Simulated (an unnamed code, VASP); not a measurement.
## PbSe in VASP and in the unnamed code

INCAR

```
PREC     = Accurate       # precision mode
ENCUT    = 520            # plane-wave cutoff, eV
EDIFF    = 1E-7           # SCF threshold, eV
ISMEAR   = 0              # smearing method
SIGMA    = 0.05           # smearing width, eV
LREAL    = F              # projectors in reciprocal space
LASPH    = T              # aspherical terms in the spheres
NELM     = 60             # most SCF steps
ALGO     = Normal         # electronic algorithm
ISIF     = 2              # what is computed and relaxed
LWAVE    = F              # write WAVECAR
LCHARG   = F              # write CHGCAR
GGA      = PS             # functional
NBANDS   = 17             # bands
```

File KPOINTS:

```
regular mesh
0
Gamma
  10 10 10
```

POSCAR

```
PbSe
1.0
    0.0000000000      3.0514720916      3.0514720916
    3.0514720916      0.0000000000      3.0514720916
    3.0514720916      3.0514720916      0.0000000000
Pb Se
1 1
Direct
    0.5000000000      0.5000000000      0.5000000000
    0.0000000000      0.0000000000      0.0000000000
```

Input for the unnamed code:

```yaml
crystal:
  lattice:
    - [0.0, 3.0514720916, 3.0514720916]
    - [3.0514720916, 0.0, 3.0514720916]
    - [3.0514720916, 3.0514720916, 0.0]
  atoms:
    - { symbol: Pb, position: [0.5, 0.5, 0.5] }
    - { symbol: Se, position: [0.0, 0.0, 0.0] }
basis:
  ecutwfc: 420
  ecutrho_ratio: 4
kpoints:
  mp_grid: { grid: [10, 10, 10] }
hamiltonian:
  xc: pbesol
scf:
  occupations: { method: gaussian, width: 0.05 }
output:
  forces: true
  stress: true
  eigenvalues: true
```

Alike in both runs: task single point; functional PBEsol; k mesh 10 × 10 × 10; occupations gaussian, width 0.05 eV; no spin polarisation.

```csv
,VASP,unnamed code
version,VASP 6.6.1,unnamed code
potentials or method,"VASP PAW PBE potentials, release 64 (Pb_d, Se)","scalar-relativistic, plane waves, PAW"
plane-wave cutoff (eV),520,420
valence electrons in the cell,20,30
```

|  | VASP | unnamed code | unnamed code less VASP |
| --- | --- | --- | --- |
| gap on the k mesh at the Fermi level (eV) | 0.17 | 0.17 | -0.003 |
| least direct gap on the mesh (eV) | 0.17 | 0.17 | -0.003 |
| pressure (GPa) | 0.0 | 0.0 | 0.00 |

VASP's potentials were made for PBE, not for PBEsol. VASP's potentials hold 20 valence electrons a cell and the unnamed code's 30, so a difference there can come from the potentials and not from the codes.

Neither program's run includes spin-orbit coupling.
